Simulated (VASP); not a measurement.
# CeO2 (Fm-3m) in VASP: further runs

Runs on CeO2. Level: PBE+U. Tasks: single point.

All numbers are computed with VASP 6.6.1; they aren't measurements. Logs are shortened: lines on timing, memory, paths and dates and some standing lists are left out, and cuts for length are marked.

## Step 1: The cell of the first run

The structure is cubic, space group Fm-3m (No. 225). The conventional cell has a = 5.362 Å, b = 5.362 Å, c = 5.362 Å, α = 90.00°, β = 90.00°, γ = 90.00°. Within 3.1 Å of Ce (site symmetry m-3m) lie 8 O at 2.32 Å. O (site symmetry -43m) has 4 Ce at 2.32 Å and 6 O at 2.68 Å within 3.1 Å.

## Step 2: Single point, PBE+U, collinear spin, ferromagnetic start

File INCAR:

```
PREC = Accurate ; ENCUT = 600
EDIFF = 1E-6 ; ISMEAR = -1
SIGMA = 0.02 ; LREAL = False
LASPH = True ; NELM = 200
ALGO = Normal ; ISIF = 2
LWAVE = False ; LCHARG = False
ISPIN = 2 ; MAGMOM = 1 0 0
LORBIT = 11 ; LMAXMIX = 6
LDAU = True ; LDAUTYPE = 2
LDAUL = 3 -1 ; LDAUU = 4.7 0
LDAUJ = 0 0 ; LDAUPRINT = 1
GGA = PE ; NBANDS = 23
GGA_COMPAT = False
```

File KPOINTS:

```
Automatic mesh
0
Gamma
  6 6 6
```

File POSCAR:

```
CeO2
1.0
    0.0000000000      2.6811500000      2.6811500000
    2.6811500000      0.0000000000      2.6811500000
    2.6811500000      2.6811500000      0.0000000000
Ce O
1 2
Direct
    0.0000000000      0.0000000000      0.0000000000
    0.2500000000      0.2500000000      0.2500000000
    0.7500000000      0.7500000000      0.7500000000
```

Potentials or basis: VASP PAW PBE potentials, release 64 (Ce, O).

On the command line:

```sh
$ cat potpaw_PBE.64/Ce/POTCAR potpaw_PBE.64/O/POTCAR > POTCAR
$ mpirun -np 1 vasp_std > vasp.out
```

OUTCAR:

```text
PREC = Accurate
   ENCUT = 600
   EDIFF = 1E-6
   ISMEAR = -1
   LREAL = False
   LASPH = True
   NELM = 200
   ISIF = 2
   ISPIN = 2
   LORBIT = 11
   GGA = PE

 ion  position               nearest neighbor table
   1  0.000  0.000  0.000-   3 2.32   3 2.32   3 2.32   2 2.32   2 2.32   2 2.32   3 2.32   2 2.32

   2  0.250  0.250  0.250-   1 2.32   1 2.32   1 2.32   1 2.32
   3  0.750  0.750  0.750-   1 2.32   1 2.32   1 2.32   1 2.32

  LATTYP: Found a face centered cubic cell.
 ALAT       =     5.3623000000

  Lattice vectors:

 A1 = (   0.0000000000,   2.6811500000,   2.6811500000)
 A2 = (   2.6811500000,   0.0000000000,   2.6811500000)
 A3 = (   2.6811500000,   2.6811500000,   0.0000000000)

Analysis of symmetry for initial positions (statically):
=====================================================================
 Subroutine PRICEL returns:
 Original cell was already a primitive cell.

 Routine SETGRP: Setting up the symmetry group for a
 face centered cubic supercell.

 Subroutine GETGRP returns: Found 48 space group operations
 (whereof 48 operations were pure point group operations)
 out of a pool of 48 trial point group operations.

The static configuration has the point symmetry O_h .

Analysis of symmetry for dynamics (positions and initial velocities):
=====================================================================
 Subroutine PRICEL returns:
 Original cell was already a primitive cell.

 Routine SETGRP: Setting up the symmetry group for a
 face centered cubic supercell.

 Subroutine GETGRP returns: Found 48 space group operations
 (whereof 48 operations were pure point group operations)
 out of a pool of 48 trial point group operations.

The dynamic configuration has the point symmetry O_h .

Analysis of structural, dynamic, and magnetic symmetry:
=====================================================================
 Subroutine PRICEL returns:
 Original cell was already a primitive cell.

 Routine SETGRP: Setting up the symmetry group for a
 face centered cubic supercell.

 Subroutine GETGRP returns: Found 48 space group operations
 (whereof 48 operations were pure point group operations)
 out of a pool of 48 trial point group operations.

The overall configuration has the point symmetry O_h .

 Subroutine INISYM returns: Found 48 space group operations
 (whereof 48 operations are pure point group operations),
 and found     1 'primitive' translations

----------------------------------------------------------------------------------------

                                     Primitive cell

  volume of cell :      38.5472

  direct lattice vectors                    reciprocal lattice vectors
     0.000000000  2.681150000  2.681150000    -0.186487142  0.186487142  0.186487142
     2.681150000  0.000000000  2.681150000     0.186487142 -0.186487142  0.186487142
     2.681150000  2.681150000  0.000000000     0.186487142  0.186487142 -0.186487142
[... 128 lines left out ...]
  0.0105  0.0000  0.0367  0.0000  0.0000 -0.0000 -0.0000
  0.0000 -0.0000  0.0000  0.0502  0.0000 -0.0000  0.0000
  0.0000  0.0000  0.0000  0.0000  0.0367 -0.0000 -0.0105
  0.0000  0.0000 -0.0000 -0.0000 -0.0000  0.0285 -0.0000
 -0.0000 -0.0000 -0.0000  0.0000 -0.0105 -0.0000  0.0421

spin component  2

  0.0421  0.0000  0.0105  0.0000  0.0000  0.0000 -0.0000
  0.0000  0.1435  0.0000 -0.0000  0.0000  0.0000 -0.0000
  0.0105  0.0000  0.0367  0.0000  0.0000 -0.0000 -0.0000
  0.0000 -0.0000  0.0000  0.0502  0.0000 -0.0000  0.0000
  0.0000  0.0000  0.0000  0.0000  0.0367 -0.0000 -0.0105
  0.0000  0.0000 -0.0000 -0.0000 -0.0000  0.0285 -0.0000
 -0.0000 -0.0000 -0.0000  0.0000 -0.0105 -0.0000  0.0421

 occupancies and eigenvectors

  o =  0.0285  v =  0.0000  0.0000  0.0000  0.0000  0.0000  0.0000  0.0000  0.0016 -0.0000 -0.0021 -0.0000  0.7906  0.0058  0.6124      0.0000  0.0000  0.0000  0.0000  0.0000  0.0000  0.0000  0.0000  0.0000  0.0000  0.0000  0.0000  0.0000  0.0000
  o =  0.0285  v =  0.0000  0.0000  0.0000  0.0000  0.0000  0.0000  0.0000 -0.6124 -0.0000  0.7906  0.0000  0.0021  0.0050  0.0016      0.0000  0.0000  0.0000  0.0000  0.0000  0.0000  0.0000  0.0000  0.0000  0.0000  0.0000  0.0000  0.0000  0.0000
  o =  0.0285  v =  0.0000  0.0000  0.0000  0.0000  0.0000  0.0000  0.0000  0.0030  0.0000 -0.0039  0.0000 -0.0046  1.0000 -0.0035      0.0000  0.0000  0.0000  0.0000  0.0000  0.0000  0.0000  0.0000  0.0000  0.0000  0.0000  0.0000  0.0000  0.0000
  o =  0.0285  v =  0.0021 -0.0000 -0.0027  0.0000  0.7906  0.0012  0.6124  0.0000  0.0000  0.0000  0.0000  0.0000  0.0000  0.0000      0.0000  0.0000  0.0000  0.0000  0.0000  0.0000  0.0000  0.0000  0.0000  0.0000  0.0000  0.0000  0.0000  0.0000
  o =  0.0285  v = -0.6124 -0.0000  0.7906 -0.0000  0.0027  0.0034  0.0021  0.0000  0.0000  0.0000  0.0000  0.0000  0.0000  0.0000      0.0000  0.0000  0.0000  0.0000  0.0000  0.0000  0.0000  0.0000  0.0000  0.0000  0.0000  0.0000  0.0000  0.0000
  o =  0.0285  v =  0.0021 -0.0000 -0.0027  0.0000 -0.0010  1.0000 -0.0007  0.0000  0.0000  0.0000  0.0000  0.0000  0.0000  0.0000      0.0000  0.0000  0.0000  0.0000  0.0000  0.0000  0.0000  0.0000  0.0000  0.0000  0.0000  0.0000  0.0000  0.0000
  o =  0.0502  v =  0.0000  0.0000  0.0000  0.0000  0.0000  0.0000  0.0000  0.0070  0.0000  0.0054  0.0013 -0.6123  0.0000  0.7905      0.0000  0.0000  0.0000  0.0000  0.0000  0.0000  0.0000  0.0000  0.0000  0.0000  0.0000  0.0000  0.0000  0.0000
  o =  0.0502  v =  0.0000  0.0000  0.0000  0.0000  0.0000  0.0000  0.0000  0.7905 -0.0000  0.6123 -0.0026  0.0054  0.0000 -0.0070      0.0000  0.0000  0.0000  0.0000  0.0000  0.0000  0.0000  0.0000  0.0000  0.0000  0.0000  0.0000  0.0000  0.0000
  o =  0.0502  v =  0.0000  0.0000  0.0000  0.0000  0.0000  0.0000  0.0000  0.0020 -0.0000  0.0016  1.0000  0.0008 -0.0000 -0.0010      0.0000  0.0000  0.0000  0.0000  0.0000  0.0000  0.0000  0.0000  0.0000  0.0000  0.0000  0.0000  0.0000  0.0000
  o =  0.0502  v =  0.0071  0.0000  0.0055 -0.0015 -0.6123  0.0000  0.7905  0.0000  0.0000  0.0000  0.0000  0.0000  0.0000  0.0000      0.0000  0.0000  0.0000  0.0000  0.0000  0.0000  0.0000  0.0000  0.0000  0.0000  0.0000  0.0000  0.0000  0.0000
  o =  0.0502  v =  0.7905 -0.0000  0.6123 -0.0024  0.0055  0.0000 -0.0071  0.0000  0.0000  0.0000  0.0000  0.0000  0.0000  0.0000      0.0000  0.0000  0.0000  0.0000  0.0000  0.0000  0.0000  0.0000  0.0000  0.0000  0.0000  0.0000  0.0000  0.0000
  o =  0.0502  v =  0.0019  0.0000  0.0015  1.0000 -0.0009 -0.0000  0.0011  0.0000  0.0000  0.0000  0.0000  0.0000  0.0000  0.0000      0.0000  0.0000  0.0000  0.0000  0.0000  0.0000  0.0000  0.0000  0.0000  0.0000  0.0000  0.0000  0.0000  0.0000
  o =  0.1435  v =  0.0000  0.0000  0.0000  0.0000  0.0000  0.0000  0.0000  0.0000  1.0000  0.0000 -0.0000  0.0000 -0.0000 -0.0000      0.0000  0.0000  0.0000  0.0000  0.0000  0.0000  0.0000  0.0000  0.0000  0.0000  0.0000  0.0000  0.0000  0.0000
  o =  0.1435  v =  0.0000  1.0000  0.0000 -0.0000  0.0000  0.0000 -0.0000  0.0000  0.0000  0.0000  0.0000  0.0000  0.0000  0.0000      0.0000  0.0000  0.0000  0.0000  0.0000  0.0000  0.0000  0.0000  0.0000  0.0000  0.0000  0.0000  0.0000  0.0000

 number of electron      23.9999999 magnetization       0.0000599

 Free energy of the ion-electron system (eV)
  ---------------------------------------------------
  ext. energy  EPLUGINS =         0.00000000
  ---------------------------------------------------
  free energy    TOTEN  =       -24.27999817 eV

  energy without entropy =      -24.27999817  energy(sigma->0) =      -24.27999817

 E-fermi :   6.4184     XC(G=0): -11.4977

 val. band max:        5.8207229638   @ k =   0.5000   0.3333   0.1667
 cond. band min:       8.4340780934   @ k =   0.5000   0.0000   0.0000
 fundamental gap:      2.6133551296
 Fermi energy:         6.4183565557

 spin component 1

 k-point     1 :       0.0000    0.0000    0.0000
  band No.  band energies     occupation
      1     -27.4122      1.00000
      2     -10.5657      1.00000
      3      -9.4905      1.00000
      4      -9.3974      1.00000
      5      -9.3974      1.00000
      6      -9.3974      1.00000
[... 405 lines left out ...]
     22      14.3167      0.00000
     23      15.3341      0.00000
 Fermi energy:         6.4183565557

 spin component 2

 k-point     1 :       0.0000    0.0000    0.0000
  band No.  band energies     occupation
      1     -27.4122      1.00000
      2     -10.5657      1.00000
      3      -9.4905      1.00000
      4      -9.3974      1.00000
      5      -9.3974      1.00000
      6      -9.3974      1.00000
[... 405 lines left out ...]
     22      14.3168      0.00000
     23      15.3341      0.00000

------------------------ aborting loop because EDIFF is reached ----------------------------------------

  FORCE on cell =-STRESS in cart. coord.  units (eV):
  Direction    XX          YY          ZZ          XY          YZ          ZX
  --------------------------------------------------------------------------------------
  -------------------------------------------------------------------------------------
  Total        3.8972741      3.8972741      3.8972741      0.0000000      0.0000000      0.0000000
  in kB      161.9862694    161.9862694    161.9862694      0.0000000      0.0000000      0.0000000
  external PRESSURE =     161.9862694 kB  Pullay stress =       0.0000000 kB

 VOLUME and BASIS-vectors are now :
 -----------------------------------------------------------------------------
  energy-cutoff  :      600.00
  volume of cell :       38.55
      direct lattice vectors                 reciprocal lattice vectors
     0.000000000  2.681150000  2.681150000    -0.186487142  0.186487142  0.186487142
     2.681150000  0.000000000  2.681150000     0.186487142 -0.186487142  0.186487142
     2.681150000  2.681150000  0.000000000     0.186487142  0.186487142 -0.186487142

 POSITION                                       TOTAL-FORCE (eV/Angst)
 -----------------------------------------------------------------------------------
      0.00000      0.00000      0.00000         0.000000      0.000000      0.000000
      1.34058      1.34058      1.34058         0.000000      0.000000      0.000000
      4.02172      4.02172      4.02172        -0.000000     -0.000000     -0.000000
 -----------------------------------------------------------------------------------
    total drift:                                0.000000     -0.000000      0.000000

  FREE ENERGIE OF THE ION-ELECTRON SYSTEM (eV)
  ---------------------------------------------------
  free  energy   TOTEN  =       -24.2799981702 eV

  energy  without entropy=      -24.2799981702  energy(sigma->0) =      -24.27999817

 total charge

# of ion       s       p       d       f       tot
--------------------------------------------------
    1        2.021   5.829   1.006   0.747   9.603
    2        1.573   3.483   0.000   0.000   5.056
    3        1.573   3.483   0.000   0.000   5.056
--------------------------------------------------
tot          5.167  12.795   1.006   0.747  19.714

 magnetization (x)

# of ion       s       p       d       f       tot
--------------------------------------------------
    1        0.000   0.000   0.000   0.000   0.000
    2        0.000  -0.000   0.000   0.000  -0.000
    3        0.000  -0.000   0.000   0.000  -0.000
--------------------------------------------------
tot          0.000  -0.000   0.000   0.000   0.000
```

It took 77 s on 1 thread of Intel Xeon (Emerald Rapids), shared host; peak memory 0.21 GiB.

What came out:

| Quantity | Value |
| --- | --- |
| Free energy | -24.2800 eV |
| Pressure | 16.2 GPa |
| Band gap on the k mesh | 2.61 eV (least direct gap 2.77 eV) |
| Net moment | 0.00 μB per cell |
| Valence electrons inside the program's atomic spheres | Ce 9.60; O 5.06 |

Eigenvalues of the final occupation matrices:
```csv
site,spin,trace,eigenvalues
site 1 f,1,0.38,0.03 0.03 0.03 0.05 0.05 0.05 0.14
site 1 f,2,0.38,0.03 0.03 0.03 0.05 0.05 0.05 0.14
```

Caveat: the magnetic or orbital state may not be the lowest; the cell stands under pressure; the moments typed at the start vanished in this run; spin-orbit coupling is left out, which moves the levels of the heavy elements. The state reached can hang on the start; a lower one may exist.

## Step 3: Single point, PBE+U, collinear spin, ferromagnetic start

File INCAR:

```
SYSTEM = CeO2
PREC = Accurate
ENCUT = 600
EDIFF = 1E-6
ISMEAR = -1
SIGMA = 0.02
LREAL = .False.
LASPH = .True.
NELM = 200
ALGO = Normal
ISIF = 2
LWAVE = .False.
LCHARG = .False.
ISPIN = 2
MAGMOM = 4 0 0
LORBIT = 11
NUPDOWN = 4.0
LMAXMIX = 6
LDAU = .True.
LDAUTYPE = 2
LDAUL = 3 -1
LDAUU = 4.7 0
LDAUJ = 0 0
LDAUPRINT = 1
GGA = PE
NBANDS = 23
GGA_COMPAT = .False.
```

File KPOINTS:

```
Automatic mesh
0
Gamma
  6 6 6
  0 0 0
```

POSCAR is that of step 2.

Potentials or basis: VASP PAW PBE potentials, release 64 (Ce, O).

On the command line:

```sh
$ cat potpaw_PBE.64/Ce/POTCAR potpaw_PBE.64/O/POTCAR > POTCAR
$ mpirun -np 1 vasp_std > vasp.out
```

Run time: 45 s. Hardware: 1 thread of Intel Xeon 8481C, shared host; peak memory 0.21 GiB.

Results (log left out):

```yaml
Free_energy: -14.1791 eV
Pressure: 47.2 GPa
Net_moment: 4.00 μB per cell
Site_moments: Ce +1.56; O +0.85 μB
Valence_electrons_inside_the_program's_atomic_spheres: Ce 10.12; O 4.91
```

Eigenvalues of the final occupation matrices:
```
    site  spin  trace                         eigenvalues
site 1 f     1   1.30  0.04 0.04 0.04 0.05 0.37 0.37 0.37
site 1 f     2   0.08  0.01 0.01 0.01 0.01 0.01 0.01 0.03
```

Caveat: the magnetic or orbital state may not be the lowest; the cell stands under pressure; spin-orbit coupling is left out, which moves the levels of the heavy elements; the total moment is fixed, so each spin has its own Fermi level and the state may be an excited one. The state reached can hang on the start; a lower one may exist.
